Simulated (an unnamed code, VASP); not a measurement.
**B3C2 in VASP and in the unnamed code**

```xyz
10
Lattice="2.7285 -0.0004 -0.0010 0.0007 4.7548 -0.0026 1.2878 0.7394 7.3381" Properties=species:S:1:pos:R:3 pbc="T T T"
B     1.3261    4.7560    2.1436
B     2.6900    2.3804    2.0768
B     2.6909    0.7379    5.1909
B     1.3270    3.1135    5.2577
B     1.3263    1.1783    3.6835
B     2.6907    4.3156    3.6511
C     1.3268    1.5482    5.2042
C     2.6913    3.8539    5.1365
C     2.6903    3.9457    2.1303
C     1.3257    1.6400    2.1981
```

Change from the starting cell: the structure that the rattled cell fell into.

Alike in both runs: functional PBE; k mesh 12 × 8 × 4; occupations gaussian, width 0.1 eV; no spin polarisation.

The unnamed code relaxed the structure, and its values are those at the end. VASP's run is a single point on that final structure, the one shown.

|  | VASP | unnamed code |
| --- | --- | --- |
| version | VASP 6.6.1 | unnamed code |
| potentials or method | VASP PAW PBE potentials, release 64 (B, C) | scalar-relativistic, plane waves, PAW |
| plane-wave cutoff (eV) | 520 | 420 |
| valence electrons in the cell | 34 | 34 |

```csv
,VASP,unnamed code,unnamed code less VASP
gap on the k mesh at the Fermi level (eV),none,none,-
pressure (GPa),0.2,0.0,-0.15
rms of the force components (eV/Å),0.009,0.002,-0.0068
```

A gap of «none» marks a metal or a gap that the smearing closes. The functional is the same, so the differences come from potentials, cutoffs and numerics.

How long it took:

- unnamed code: 8.1 min of wall time on 1 thread of an Intel Xeon at 2.5 GHz (Skylake/Cascade Lake), started by `dft run input.yaml --threads 1 --pin off --max-ram 2560MiB --backend cpu --events-out ev --progress --plain --runs-dir out`.

Each time is that of a single run on a host shared with other jobs, which can slow it. The unnamed code's time covers its whole relaxation, of 8 steps. The unnamed code was a development build.
